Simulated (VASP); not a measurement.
# BaZrO3 (Pm-3m) in VASP: single point with HSE06

Aim: the single point of BaZrO3 with HSE06.

All numbers are computed with VASP 6.6.1; they aren't measurements. Logs are shortened: lines on timing, memory, paths and dates and some standing lists are left out, and cuts for length are marked.

### 1 The cell of the first run

Symmetry: Pm-3m, No. 221, cubic system. Conventional cell: a = 4.181 Å, b = 4.181 Å, c = 4.181 Å, α = 90.00°, β = 90.00°, γ = 90.00°. Within 3.9 Å of Ba (site symmetry m-3m) lie 12 O at 2.96 Å and 8 Zr at 3.62 Å. Within 2.8 Å of Zr (site symmetry m-3m) lie 6 O at 2.09 Å. Within 2.8 Å of O (site symmetry 4/mmm) lie 2 Zr at 2.09 Å.

### 2 Single point, HSE06

The input, POSCAR:

```
BaZrO3
1.0
    4.1807189696      0.0000000000      0.0000000000
    0.0000000000      4.1807189696      0.0000000000
    0.0000000000      0.0000000000      4.1807189696
Ba Zr O
1 1 3
Direct
    0.0000000000      0.0000000000      0.0000000000
    0.5000000000      0.5000000000      0.5000000000
    0.5000000000      0.5000000000      0.0000000000
    0.0000000000      0.5000000000      0.5000000000
    0.5000000000      0.0000000000      0.5000000000
```

The input, INCAR.step1:

```
PREC = Accurate
ENCUT = 520
EDIFF = 1E-5
ISMEAR = 0
SIGMA = 0.01
LREAL = F
LASPH = T
NELM = 120
ALGO = Normal
ISIF = 2
LWAVE = T
NBANDS = 28
GGA = PE
GGA_COMPAT = F
```

The input, INCAR.step2:

```
PREC = Accurate
ENCUT = 520
EDIFF = 1E-6
ISMEAR = 0
SIGMA = 0.01
LREAL = F
LASPH = T
NELM = 120
ALGO = Normal
ISIF = 2
LWAVE = F
LCHARG = T
GGA = PE
LHFCALC = T
HFSCREEN = 0.2079
PRECFOCK = Normal
LELF = T
LVHAR = T
NBANDS = 28
ISTART = 1
GGA_COMPAT = F
```

The input, KPOINTS:

```
regular mesh
0
Gamma
  4 4 4
```

Potentials or basis: VASP PAW PBE potentials, release 64 (Ba_sv, Zr_sv, O).

Started as:

```console
cat potpaw_PBE.64/Ba_sv/POTCAR potpaw_PBE.64/Zr_sv/POTCAR potpaw_PBE.64/O/POTCAR > POTCAR
cp INCAR.step1 INCAR
mpirun -np 1 vasp_std > vasp.out
cp INCAR.step2 INCAR
mpirun -np 1 vasp_std > vasp.out
```

OUTCAR:

```text
PREC = Accurate
   ENCUT = 520
   EDIFF = 1E-6
   ISMEAR = 0
   LREAL = F
   LASPH = T
   NELM = 120
   ISIF = 2
   GGA = PE
   LHFCALC = T
   HFSCREEN = 0.2079
   PRECFOCK = Normal
   ISTART = 1

 ion  position               nearest neighbor table
   1  0.000  0.000  0.000-   3 2.96   4 2.96   5 2.96   4 2.96   5 2.96   3 2.96   4 2.96   4 2.96
                             3 2.96   5 2.96   5 2.96   3 2.96   2 3.62   2 3.62   2 3.62   2 3.62
   2  0.500  0.500  0.500-   3 2.09   4 2.09   5 2.09   3 2.09   5 2.09   4 2.09   1 3.62   1 3.62
                             1 3.62   1 3.62   1 3.62   1 3.62   1 3.62   1 3.62
   3  0.500  0.500  0.000-   2 2.09   2 2.09   1 2.96   1 2.96   1 2.96   1 2.96
   4  0.000  0.500  0.500-   2 2.09   2 2.09   1 2.96   1 2.96   1 2.96   1 2.96
   5  0.500  0.000  0.500-   2 2.09   2 2.09   1 2.96   1 2.96   1 2.96   1 2.96

  LATTYP: Found a simple cubic cell.
 ALAT       =     4.1807189696

  Lattice vectors:

 A1 = (   4.1807189696,   0.0000000000,   0.0000000000)
 A2 = (   0.0000000000,   4.1807189696,   0.0000000000)
 A3 = (   0.0000000000,   0.0000000000,   4.1807189696)

Analysis of symmetry for initial positions (statically):
=====================================================================
 Subroutine PRICEL returns:
 Original cell was already a primitive cell.

 Routine SETGRP: Setting up the symmetry group for a
 simple cubic supercell.

 Subroutine GETGRP returns: Found 48 space group operations
 (whereof 48 operations were pure point group operations)
 out of a pool of 48 trial point group operations.

The static configuration has the point symmetry O_h .

Analysis of symmetry for dynamics (positions and initial velocities):
=====================================================================
 Subroutine PRICEL returns:
 Original cell was already a primitive cell.

 Routine SETGRP: Setting up the symmetry group for a
 simple cubic supercell.

 Subroutine GETGRP returns: Found 48 space group operations
 (whereof 48 operations were pure point group operations)
 out of a pool of 48 trial point group operations.

The dynamic configuration has the point symmetry O_h .

 Subroutine INISYM returns: Found 48 space group operations
 (whereof 48 operations are pure point group operations),
 and found     1 'primitive' translations

----------------------------------------------------------------------------------------

                                     Primitive cell

  volume of cell :      73.0723

  direct lattice vectors                    reciprocal lattice vectors
     4.180718970  0.000000000  0.000000000     0.239193308  0.000000000  0.000000000
     0.000000000  4.180718970  0.000000000     0.000000000  0.239193308  0.000000000
     0.000000000  0.000000000  4.180718970     0.000000000  0.000000000  0.239193308

  length of vectors
     4.180718970  4.180718970  4.180718970     0.239193308  0.239193308  0.239193308

  position of ions in fractional coordinates (direct lattice)
     0.000000000  0.000000000  0.000000000
     0.500000000  0.500000000  0.500000000
     0.500000000  0.500000000  0.000000000
     0.000000000  0.500000000  0.500000000
     0.500000000  0.000000000  0.500000000

  ion indices of the primitive-cell ions
   primitive index   ion index
                 1           1
                 2           2
                 3           3
                 4           4
                 5           5

----------------------------------------------------------------------------------------

 KPOINTS: regular mesh

Automatic generation of k-mesh.
 Grid dimensions read from file:
 generate k-points for:    4    4    4

 Generating k-lattice:

  Cartesian coordinates                     Fractional coordinates (reciprocal lattice)
     0.059798327  0.000000000  0.000000000     0.250000000  0.000000000  0.000000000
     0.000000000  0.059798327  0.000000000     0.000000000  0.250000000  0.000000000
     0.000000000  0.000000000  0.059798327     0.000000000  0.000000000  0.250000000

  Length of vectors
     0.059798327  0.059798327  0.059798327

  Shift w.r.t. Gamma in fractional coordinates (k-lattice)
     0.000000000  0.000000000  0.000000000

 Subroutine IBZKPT returns following result:
 ===========================================

 Found     10 irreducible k-points:

 Following reciprocal coordinates:
            Coordinates               Weight
  0.000000  0.000000  0.000000      1.000000
  0.250000  0.000000  0.000000      6.000000
  0.500000  0.000000  0.000000      3.000000
  0.250000  0.250000  0.000000     12.000000
  0.500000  0.250000  0.000000     12.000000
  0.500000  0.500000  0.000000      3.000000
  0.250000  0.250000  0.250000      8.000000
  0.500000  0.250000  0.250000     12.000000
  0.500000  0.500000  0.250000      6.000000
  0.500000  0.500000  0.500000      1.000000
   k-points           NKPTS =     10   k-points in BZ     NKDIM =     64   number of bands    NBANDS=     28
   number of dos      NEDOS =    301   number of ions     NIONS =      5
   total plane-waves  NPLWV =  32768
   dimension x,y,z NGX =    32 NGY =   32 NGZ =   32
   dimension x,y,z NGXF=    64 NGYF=   64 NGZF=   64
   ions per type =               1   1   3
   NGX,Y,Z   is equivalent  to a cutoff of  12.72, 12.72, 12.72 a.u.
   NGXF,Y,Z  is equivalent  to a cutoff of  25.45, 25.45, 25.45 a.u.
 SYSTEM =  unknown system
   PREC   = accura    normal or accurate (medium, high low for compatibility)
   ISTART =      1    job   : 0-new  1-cont  2-samecut
   ICHARG =      0    charge: 1-file 2-atom 10-const
   ISPIN  =      1    spin polarized calculation?
   LNONCOLLINEAR =      F non collinear calculations
   LSORBIT =      F    spin-orbit coupling
   LASPH  =      T    aspherical Exc in radial PAW
   ENCUT  =  520.0 eV  38.22 Ry    6.18 a.u.   7.77  7.77  7.77*2*pi/ulx,y,z
   NELM   =    120;   NELMIN=  2; NELMDL=  0     # of ELM steps
   EDIFF  = 0.1E-05   stopping-criterion for ELM
   LREAL  =      F    real-space projection
   EDIFFG = 0.1E-04   stopping-criterion for IOM
   NSW    =      0    number of steps for IOM
   IBRION =     -1    ionic relax: 0-MD 1-quasi-New 2-CG
   NFREE  =      0    steps in history (QN), initial steepest desc. (CG)
   ISIF   =      2    stress and relaxation
   ISYM   =      3    0-nonsym 1-usesym 2-fastsym
   POTIM  = 0.5000    time-step for ionic-motion
   TEBEG  =    0.0;   TEEND  =   0.0 temperature during run
   PSTRESS=    0.0 pullay stress
   NELECT =      40.0000    total number of electrons
   NUPDOWN=      -1.0000    fix difference up-down
   EMIN   =  10.00;   EMAX   =-10.00  energy-range for DOS
   EFERMI =   0.00;   METHOD = LEGACY
   ISMEAR =     0;   SIGMA  =   0.01  broadening in eV -4-tet -1-fermi 0-gaus
   EFERMI_NEDOS =   21; number of points for ismear=-14 and -15
   IALGO  =     38    algorithm
   IMIX   =      1    mixing-type and parameters
     AMIX     =   0.40;   BMIX     =  1.00
     AMIX_MAG =   1.60;   BMIX_MAG =  1.00
  volume/ion in A,a.u.               =      14.61        98.62
  Fermi-wavevector in a.u.,A,eV,Ry     =   1.339195  2.530712 24.401281  1.793444
  Thomas-Fermi vector in A             =   2.467606
   LORBIT       =      0    0 simple, 1 ext, 2 COOP (PROOUT), +10 PAW based schemes
   GGA     = PE    functional components
   LHFCALC =     T    Hartree Fock is set to
   PRECFOCK=normal    Normal, Fast or Accurate (Low or Medium for compatibility)
   ENCUT4O =  -1.0   cutoff for four orbital integrals eV
   NKREDX  =     1    reduce k-point grid by
   NKREDY  =     1    reduce k-point grid by
   NKREDZ  =     1    reduce k-point grid by
   AEXX    =    0.2500 exact exchange contribution
   HFSCREEN=    0.2079 screening length (either q_TF or 0.3 A-1)
   HFSCREENC=   0.2079 screening length for correlation (either q_TF or 0.3 A-1)
   ENCUTFOCK=  -1.0 apply spherical cutoff to Coloumb kernel
   IVDW    =     0    specifies the selected vdW correction
   LEPSILON=     F    determine dielectric tensor
   LRPA    =     F    only Hartree local field effects (RPA)
 non-spin polarized calculation
 Gauss-broadening in eV      SIGMA  =   0.01
  energy-cutoff  :      520.00
  volume of cell :       73.07
 maximum number of plane-waves:      1986
 NGX is ok and might be reduce to    32
  NGX = 24; NGY = 24; NGZ = 24

 number of electron      40.0000005 magnetization

 Free energy of the ion-electron system (eV)
  ---------------------------------------------------
  ext. energy  EPLUGINS =         0.00000000
  ---------------------------------------------------
  free energy    TOTEN  =       -49.80292358 eV

  energy without entropy =      -49.80292358  energy(sigma->0) =      -49.80292358

 E-fermi :   2.8735     XC(G=0):  -8.8953

 val. band max:        2.8054237253   @ k =   0.5000   0.5000   0.5000
 cond. band min:       7.4921384986   @ k =   0.0000   0.0000   0.0000
 fundamental gap:      4.6867147733
 Fermi energy:         2.8734951335

 k-point     1 :       0.0000    0.0000    0.0000
  band No.  band energies     occupation
      1     -47.0341      2.00000
      2     -23.8481      2.00000
      3     -23.8316      2.00000
      4     -23.8316      2.00000
      5     -23.8316      2.00000
      6     -15.1749      2.00000
[... 20 lines left out ...]
     27      11.9859      0.00000
     28      11.9859      0.00000

 k-point     2 :       0.2500    0.0000    0.0000
  band No.  band energies     occupation
      1     -47.0321      2.00000
      2     -24.1142      2.00000
      3     -23.8262      2.00000
      4     -23.8262      2.00000
      5     -23.6890      2.00000
      6     -15.2301      2.00000
[... 20 lines left out ...]
     27      11.9891      0.00000
     28      12.4159      0.00000

 k-point     3 :       0.5000    0.0000    0.0000
  band No.  band energies     occupation
      1     -47.0300      2.00000
      2     -24.2813      2.00000
      3     -23.8207      2.00000
      4     -23.8207      2.00000
      5     -23.6350      2.00000
      6     -15.3507      2.00000
[... 182 lines left out ...]
      3     -24.1328      2.00000
      4     -23.9735      2.00000
      5     -23.7134      2.00000
      6     -14.4371      2.00000
[... 20 lines left out ...]
     27      12.7484      0.00000
     28      14.0399      0.00000

 k-point    10 :       0.5000    0.5000    0.5000
  band No.  band energies     occupation
      1     -47.0218      2.00000
      2     -24.1258      2.00000
      3     -24.1258      2.00000
      4     -24.1258      2.00000
      5     -23.6923      2.00000
      6     -13.7978      2.00000
[... 20 lines left out ...]
     27      13.7634      0.00000
     28      13.7634      0.00000

------------------------ aborting loop because EDIFF is reached ----------------------------------------

  FORCE on cell =-STRESS in cart. coord.  units (eV):
  Direction    XX          YY          ZZ          XY          YZ          ZX
  --------------------------------------------------------------------------------------
  -------------------------------------------------------------------------------------
  Total        1.1210663      1.1210663      1.1210663     -0.0000000     -0.0000000      0.0000000
  in kB       24.5804010     24.5804010     24.5804010     -0.0000000     -0.0000000      0.0000000
  external PRESSURE =      24.5804010 kB  Pullay stress =       0.0000000 kB

 VOLUME and BASIS-vectors are now :
 -----------------------------------------------------------------------------
  energy-cutoff  :      520.00
  volume of cell :       73.07
      direct lattice vectors                 reciprocal lattice vectors
     4.180718970  0.000000000  0.000000000     0.239193308  0.000000000  0.000000000
     0.000000000  4.180718970  0.000000000     0.000000000  0.239193308  0.000000000
     0.000000000  0.000000000  4.180718970     0.000000000  0.000000000  0.239193308

 POSITION                                       TOTAL-FORCE (eV/Angst)
 -----------------------------------------------------------------------------------
      0.00000      0.00000      0.00000         0.000000      0.000000      0.000000
      2.09036      2.09036      2.09036         0.000000      0.000000      0.000000
      2.09036      2.09036      0.00000         0.000000      0.000000      0.000000
      0.00000      2.09036      2.09036         0.000000      0.000000      0.000000
      2.09036      0.00000      2.09036         0.000000      0.000000      0.000000
 -----------------------------------------------------------------------------------
    total drift:                               -0.000000     -0.000001     -0.000001

  FREE ENERGIE OF THE ION-ELECTRON SYSTEM (eV)
  ---------------------------------------------------
  free  energy   TOTEN  =       -49.8029235794 eV

  energy  without entropy=      -49.8029235794  energy(sigma->0) =      -49.80292358
```

Run time: 49 min. Hardware: 1 thread of Intel Xeon 8259CL, shared host; peak memory 0.32 GiB.

Results:

- Free energy: -49.8029 eV
- Pressure: 2.5 GPa
- Band gap on the k mesh: 4.69 eV (least direct gap 4.97 eV)

Levels at points of the mesh, in eV from the valence-band top:
```csv
k point,band 17,band 18,band 19,band 20,band 21,band 22,band 23,band 24
"(0.00, 0.00, 0.00)",-1.08,-0.28,-0.28,-0.28,4.69,4.69,4.69,6.15
"(0.50, 0.00, 0.00)",-1.83,-1.78,-0.56,-0.56,5.18,7.46,7.46,8.06
"(0.50, 0.50, 0.00)",-1.00,-1.00,-0.95,-0.08,7.41,7.41,8.18,8.21
"(0.50, 0.50, 0.50)",-2.69,0.00,0.00,0.00,7.56,7.56,7.56,8.92
```

Caveat: the PAW data sets were made with another functional, which shifts forces and pressure a little; spin-orbit coupling is left out, which moves the levels of the heavy elements. A k mesh can miss the band edges.
